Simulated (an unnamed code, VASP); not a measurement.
# CdO: VASP beside the unnamed code

Contents of INCAR:

```
ALGO = Normal
EDIFF = 1E-6
ENCUT = 600
GGA = PE
GGA_COMPAT = F
ISIF = 2
ISMEAR = -1
LASPH = T
LCHARG = T
LELF = T
LREAL = F
LVHAR = T
LWAVE = F
NBANDS = 16
NELM = 120
PREC = Accurate
SIGMA = 0.05
```

File KPOINTS:

```
k-points
0
Gamma
  8 8 8
```

The input POSCAR:

```
CdO
1.0
    0.0000000000      2.3495000000      2.3495000000
    2.3495000000      0.0000000000      2.3495000000
    2.3495000000      2.3495000000      0.0000000000
Cd O
1 1
Direct
   -0.0212811236      0.0212811236      0.0212811236
    0.5000000000      0.5000000000      0.5000000000
```

Input for the unnamed code:

```yaml
crystal:
  lattice:
    - [0.0, 2.3495, 2.3495]
    - [2.3495, 0.0, 2.3495]
    - [2.3495, 2.3495, 0.0]
  atoms:
    - { symbol: Cd, position: [-0.02128112364332837, 0.02128112364332837, 0.02128112364332837] }
    - { symbol: O, position: [0.5, 0.5, 0.5] }
kpoints:
  mp_grid:
    grid: [8, 8, 8]
scf:
  occupations:
    method: fermi_dirac
    width: 0.05
output:
  forces: true
```

Alike in both runs: task single point; functional PBE; k mesh 8 × 8 × 8; occupations fermi-dirac, width 0.05 eV; no spin polarisation.

|  | VASP | unnamed code |
| --- | --- | --- |
| version | VASP 6.6.1 | unnamed code |
| potentials or method | VASP PAW PBE potentials, release 64 (Cd, O) | plane waves, PAW |
| plane-wave cutoff (eV) | 600 | 420 |
| valence electrons in the cell | 18 | 26 |

The unnamed code gave:

- rms of the force components (eV/Å): 0.222

Problem. Estimate VASP's values.

Solution. rms of the force components (eV/Å): 0.247.

Atom by atom the forces differ by 0.025 eV/Å (rms over components). The functional is the same, so the differences come from potentials, cutoffs and numerics. VASP's potentials hold 18 valence electrons a cell and the unnamed code's 26, so a difference there can come from the potentials and not from the codes.
